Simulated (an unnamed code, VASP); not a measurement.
## Two plane-wave programs on TaN

```
CELL_PARAMETERS angstrom
2.92265 0.00000 0.00000
0.00000 5.22589 0.00000
0.00000 0.00000 24.05151
ATOMIC_POSITIONS crystal
Ta 0.00000 0.51408 0.31253
Ta 0.50000 0.99233 0.37249
Ta 0.50000 0.49987 0.43729
Ta 0.00000 0.00000 0.50000
Ta 0.50000 0.49987 0.56271
Ta 0.50000 0.99233 0.62751
Ta 0.00000 0.51408 0.68747
N 0.00000 0.88163 0.31537
N 0.00000 0.30904 0.38375
N 0.00000 0.80374 0.42729
N 0.00000 0.39112 0.50000
N 0.00000 0.80374 0.57271
N 0.00000 0.30904 0.61625
N 0.00000 0.88163 0.68463
```

Alike in both runs: functional PBE; k mesh 12 × 7 × 1; occupations gaussian, width 0.1 eV; no spin polarisation.

The unnamed code relaxed the structure, and its values are those at the end. VASP's run is a single point on that final structure, the one shown.

```csv
,VASP,unnamed code
version,VASP 6.6.1,unnamed code
potentials or method,"VASP PAW PBE potentials, release 64 (Ta_pv, N)","scalar-relativistic, plane waves, PAW"
plane-wave cutoff (eV),520,420
valence electrons in the cell,112,126
```

|  | VASP | unnamed code | unnamed code less VASP |
| --- | --- | --- | --- |
| gap on the k mesh at the Fermi level (eV) | none | none | - |
| rms of the force components (eV/Å) | 0.030 | 0.002 | -0.0282 |

A gap of «none» marks a metal or a gap that the smearing closes. With one functional, cell and mesh, what is left measures potentials, basis and numerics. VASP's potentials hold 112 valence electrons a cell and the unnamed code's 126, so a difference there can come from the potentials and not from the codes. The unnamed code's warnings: xc potential rough in thin density.

Neither program's run includes spin-orbit coupling.

Time and hardware:

|  | unnamed code | VASP |
| --- | --- | --- |
| wall time | 9.5 min | not given |
| run on | 1 thread | 1 core |
| processor | Intel Xeon Platinum 8488C (Sapphire Rapids) | Intel Xeon Platinum 8488C (Sapphire Rapids) |
| launch command | `dft run input.yaml --threads 1 --pin off --max-ram 2560MiB --backend cpu --events-out ev --progress --plain --runs-dir out` | `mpirun -np 1 vasp_std > vasp.out` |

Each run was timed once on a shared host, so it is rough. The unnamed code's time covers its whole relaxation, of 6 steps. The unnamed code was a development build. These times show the scale of the cost.
